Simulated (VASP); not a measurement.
# GaSb in VASP: single point with PBE+D3(BJ)

Aim: the single point of GaSb with PBE+D3(BJ).

All numbers are computed with VASP 6.6.1; they aren't measurements. Logs are shortened: lines on timing, memory, paths and dates and some standing lists are left out, and cuts for length are marked.

### 1 The cell of the first run

The cell holds a slab with vacuum, 4 atoms: a = 4.349 Å, b = 4.349 Å, c = 18.910 Å, α = 90.00°, β = 90.00°, γ = 120.00°.

### 2 Single point, PBE+D3(BJ) (layers slid over each other)

Input file INCAR:

```
PREC = Accurate ; ENCUT = 400
EDIFF = 1E-6 ; ISMEAR = 0
SIGMA = 0.05 ; LREAL = F
LASPH = T ; NELM = 120
ALGO = Normal ; ISIF = 2
LWAVE = F ; LCHARG = F
LDIPOL = T ; IDIPOL = 3
DIPOL = 0.5 0.5 0.376 ; GGA = PE
IVDW = 12 ; NBANDS = 26
GGA_COMPAT = F ; NELMDL = -8
```

Input file KPOINTS:

```
regular mesh
0
Gamma
  6 6 1
```

Input file POSCAR:

```
GaSb
1.0
    4.3491655393      0.0000000000      0.0000000000
   -2.1745827696      3.7664878423      0.0000000000
    0.0000000000      0.0000000000     18.9102905197
Ga Sb
2 2
Direct
    0.3333333333      0.6666666667      0.2752546427
    1.1111111111      0.5555555556      0.5134924030
    0.6666666667      0.3333333333      0.2379656725
    0.7777777778      0.8888888889      0.4762034328
```

Potentials or basis: VASP PAW PBE potentials, release 64 (Ga_d, Sb).

Launch:

```bash
$ cat potpaw_PBE.64/Ga_d/POTCAR potpaw_PBE.64/Sb/POTCAR > POTCAR
$ mpirun -np 1 vasp_std > vasp.out
```

OUTCAR:

```text
PREC = Accurate
   ENCUT = 400
   EDIFF = 1E-6
   ISMEAR = 0
   LREAL = F
   LASPH = T
   NELM = 120
   ISIF = 2
   GGA = PE
   IVDW = 12
   NELMDL = -8
 IVDW          = 12

 ion  position               nearest neighbor table
   1  0.333  0.667  0.275-   3 2.61   3 2.61   3 2.61
   2  0.111  0.556  0.513-   4 2.61   4 2.61   4 2.61
   3  0.667  0.333  0.238-   1 2.61   1 2.61   1 2.61
   4  0.778  0.889  0.476-   2 2.61   2 2.61   2 2.61

  LATTYP: Found a hexagonal cell.
 ALAT       =     4.3491655393
 C/A-ratio  =     4.3480273052

  Lattice vectors:

 A1 = (   4.3491655393,   0.0000000000,   0.0000000000)
 A2 = (  -2.1745827696,   3.7664878423,   0.0000000000)
 A3 = (   0.0000000000,   0.0000000000,  18.9102905197)

Analysis of symmetry for initial positions (statically):
=====================================================================
 Subroutine PRICEL returns:
 Original cell was already a primitive cell.

 Routine SETGRP: Setting up the symmetry group for a
 hexagonal supercell.

 Subroutine GETGRP returns: Found  2 space group operations
 (whereof  2 operations were pure point group operations)
 out of a pool of 24 trial point group operations.

The static configuration has the point symmetry C_1h.

Analysis of symmetry for dynamics (positions and initial velocities):
=====================================================================
 Subroutine PRICEL returns:
 Original cell was already a primitive cell.

 Routine SETGRP: Setting up the symmetry group for a
 hexagonal supercell.

 Subroutine GETGRP returns: Found  2 space group operations
 (whereof  2 operations were pure point group operations)
 out of a pool of 24 trial point group operations.

The dynamic configuration has the point symmetry C_1h.

 Subroutine INISYM returns: Found  2 space group operations
 (whereof  2 operations are pure point group operations),
 and found     1 'primitive' translations

----------------------------------------------------------------------------------------

                                     Primitive cell

  volume of cell :     309.7710

  direct lattice vectors                    reciprocal lattice vectors
     4.349165539  0.000000000  0.000000000     0.229929165  0.132749665  0.000000000
    -2.174582770  3.766487842  0.000000000     0.000000000  0.265499330  0.000000000
     0.000000000  0.000000000 18.910290520     0.000000000  0.000000000  0.052881261

  length of vectors
[... 71 lines left out ...]
   LASPH  =      T    aspherical Exc in radial PAW
   ENCUT  =  400.0 eV  29.40 Ry    5.42 a.u.   7.09  7.09 30.84*2*pi/ulx,y,z
   NELM   =    120;   NELMIN=  2; NELMDL= -8     # of ELM steps
   EDIFF  = 0.1E-05   stopping-criterion for ELM
   LREAL  =      F    real-space projection
[... 7 lines left out ...]
   TEBEG  =    0.0;   TEEND  =   0.0 temperature during run
   PSTRESS=    0.0 pullay stress
   NELECT =      36.0000    total number of electrons
   NUPDOWN=      -1.0000    fix difference up-down
   EMIN   =  10.00;   EMAX   =-10.00  energy-range for DOS
   EFERMI =   0.00;   METHOD = LEGACY
   ISMEAR =     0;   SIGMA  =   0.05  broadening in eV -4-tet -1-fermi 0-gaus
   EFERMI_NEDOS =   21; number of points for ismear=-14 and -15
   IALGO  =     38    algorithm
   IMIX   =      4    mixing-type and parameters
     AMIX     =   0.40;   BMIX     =  1.00
     AMIX_MAG =   1.60;   BMIX_MAG =  1.00
  volume/ion in A,a.u.               =      77.44       522.61
  Fermi-wavevector in a.u.,A,eV,Ry     =   0.798906  1.509713  8.683919  0.638250
  Thomas-Fermi vector in A             =   1.905907
   LORBIT       =      0    0 simple, 1 ext, 2 COOP (PROOUT), +10 PAW based schemes
   GGA     = PE    functional components
   LHFCALC =     F    Hartree Fock is set to
   AEXX    =    0.0000 exact exchange contribution
   IVDW    =    12    specifies the selected vdW correction
   LEPSILON=     F    determine dielectric tensor
   LRPA    =     F    only Hartree local field effects (RPA)
 non-spin polarized calculation
 Gauss-broadening in eV      SIGMA  =   0.05
  energy-cutoff  :      400.00
  volume of cell :      309.77
 maximum number of plane-waves:      5661
   NGX = 15   NGY = 15   NGZ = 61

 number of electron      36.0000025 magnetization

 dipolmoment           0.000000      0.000000     -0.090755 electrons x Angstroem

 Free energy of the ion-electron system (eV)
  ---------------------------------------------------
  ext. energy  EPLUGINS =         0.00000000
  ---------------------------------------------------
  free energy    TOTEN  =       -13.21177143 eV

  energy without entropy =      -13.21177143  energy(sigma->0) =      -13.21177143

 E-fermi :  -1.0560     XC(G=0):  -4.2396

 val. band max:       -1.2698827826   @ k =   0.0000   0.0000   0.0000
 cond. band min:      -0.8485929218   @ k =   0.0000   0.0000   0.0000
 fundamental gap:      0.4212898608
 Fermi energy:        -1.0560385502

 k-point     1 :       0.0000    0.0000    0.0000
  band No.  band energies     occupation
      1     -16.3488      2.00000
      2     -16.2944      2.00000
      3     -16.2942      2.00000
      4     -16.2316      2.00000
      5     -16.2314      2.00000
      6     -15.8497      2.00000
[... 366 lines left out ...]
     25       4.7063      0.00000
     26       4.9678      0.00000

------------------------ aborting loop because EDIFF is reached ----------------------------------------

 vacuum level on the upper side and lower side of the slab       (xc-potential included)        -0.493         0.473

 Edisp (eV)   -0.76570

 E8    (eV) :    -0.3687

  FORCE on cell =-STRESS in cart. coord.  units (eV):
  Direction    XX          YY          ZZ          XY          YZ          ZX
  --------------------------------------------------------------------------------------
  -------------------------------------------------------------------------------------
  Total      -0.21046    -0.10858    -0.82996    -0.08823    -0.01079    -0.01869
  in kB      -1.08855    -0.56162    -4.29265    -0.45634    -0.05582    -0.09668
  external pressure =       -1.98 kB  Pullay stress =        0.00 kB

 VOLUME and BASIS-vectors are now :
 -----------------------------------------------------------------------------
  energy-cutoff  :      400.00
  volume of cell :      309.77
      direct lattice vectors                 reciprocal lattice vectors
     4.349165539  0.000000000  0.000000000     0.229929165  0.132749665  0.000000000
    -2.174582770  3.766487842  0.000000000     0.000000000  0.265499330  0.000000000
     0.000000000  0.000000000 18.910290520     0.000000000  0.000000000  0.052881261

 POSITION                                       TOTAL-FORCE (eV/Angst)
 -----------------------------------------------------------------------------------
     -0.00000      2.51099      5.20515         0.026414      0.015250      0.175128
     -0.72486      2.09249      9.71029        -0.009869     -0.005698      0.008860
      2.17458      1.25550      4.50000        -0.018585     -0.010730      0.009056
      1.44972      3.34799      9.00515         0.002040      0.001178     -0.193044
 -----------------------------------------------------------------------------------
    total drift:                               -0.002258     -0.001304      0.001075

  FREE ENERGIE OF THE ION-ELECTRON SYSTEM (eV)
  ---------------------------------------------------
  free  energy   TOTEN  =       -13.9774739069 eV

  energy  without entropy=      -13.9774739068  energy(sigma->0) =      -13.97747391

 vacuum level on the upper side and lower side of the slab         2.859         3.861
```

OSZICAR:

```text
N       E                     dE             d eps       ncg     rms          rms(c)
DAV:   1     0.182481310068E+03    0.18248E+03   -0.13581E+04   740   0.103E+03
DAV:   2     0.290992817503E+01   -0.17957E+03   -0.17394E+03   802   0.240E+02
DAV:   3    -0.129179226550E+02   -0.15828E+02   -0.15743E+02   856   0.819E+01
[... 16 lines left out ...]
DAV:  20    -0.132117344446E+02   -0.70651E-04   -0.24032E-06   604   0.541E-03    0.195E-03
DAV:  21    -0.132117637700E+02   -0.29325E-04   -0.14734E-06   624   0.401E-03    0.687E-04
DAV:  22    -0.132117691840E+02   -0.54140E-05   -0.24040E-07   560   0.162E-03    0.504E-04
DAV:  23    -0.132117712668E+02   -0.20828E-05   -0.19943E-07   526   0.128E-03    0.162E-04
DAV:  24    -0.132117714299E+02   -0.16311E-06   -0.22327E-08   654   0.698E-04
   1 F= -.13977474E+02 E0= -.13977474E+02  d E =-.409316E-10
```

It took 3.1 min on 1 thread of Intel Xeon 8481C, shared host; peak memory 0.32 GiB.

Results:

* Free energy: -13.9775 eV
* Largest force: 0.193 eV/Å
* Band gap on the k mesh: 0.42 eV
* Dispersion energy per atom: -0.191 eV

Forces on the atoms (eV/Å):
```
Ga   0.026  0.015  0.175
Ga  -0.010 -0.006  0.009
Sb  -0.019 -0.011  0.009
Sb   0.002  0.001 -0.193
```

Caveat: the cell differs from its parent crystal (layers slid over each other); semilocal functionals underestimate gaps, and a narrow one can read as zero; spin-orbit coupling is left out, which moves the levels of the heavy elements.
